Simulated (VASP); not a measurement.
Write the native input for VASP 6.6.1 that does the following.

```
Task                   : single point
Functional             : PBE
Potentials or basis    : VASP PAW PBE potentials, release 64 (Ba_sv, Ca_sv, S)
Cutoff                 : 500 eV
k mesh                 : 4 × 4 × 4
Occupations            : gaussian, width 0.1 eV
Spin                   : no spin polarisation
Dipole correction      : no
Further INCAR settings : ALGO = Normal; EDIFF = 1e-06; NBANDS = 24
```

The structure of BaCaS2 lies in POSCAR:

```
BaCaS2
1.0
    4.3298277035      0.0000000000      0.0000000000
    0.0000000000      4.3298277035      0.0000000000
    0.0000000000      0.0000000000      6.1208728834
Ba Ca S
1 1 2
Direct
    0.5000000000      0.5000000000      0.5000000000
    0.0000000000      0.0000000000      0.0000000000
    0.0000000000      0.0000000000      0.5000000000
    0.5000000000      0.5000000000      0.0000000000
```

The cell was generated, and may not be a known phase.

These files were run (other wordings do the same):

INCAR

```
PREC = Accurate
ENCUT = 500
EDIFF = 1E-6
ISMEAR = 0
SIGMA = 0.1
LREAL = F
LASPH = T
NELM = 120
ALGO = Normal
ISIF = 2
LWAVE = F
LCHARG = F
GGA = PE
NBANDS = 24
GGA_COMPAT = F
```

KPOINTS

```
Automatic mesh
0
Gamma
  4 4 4
```

Potentials or basis: VASP PAW PBE potentials, release 64 (Ba_sv, Ca_sv, S).

Run with:

```sh
$ cat potpaw_PBE.64/Ba_sv/POTCAR potpaw_PBE.64/Ca_sv/POTCAR potpaw_PBE.64/S/POTCAR > POTCAR
$ mpirun -np 1 vasp_std > vasp.out
```

It gave:

| Property | Result |
| --- | --- |
| Pressure | 0.8 GPa |
| Band gap on the k mesh | 2.13 eV |

Caveat: spin-orbit coupling is left out, which moves the levels of the heavy elements.

Run time: 53 s on 1 thread of Intel Xeon 8481C, on a shared host, peak memory 0.24 GiB.
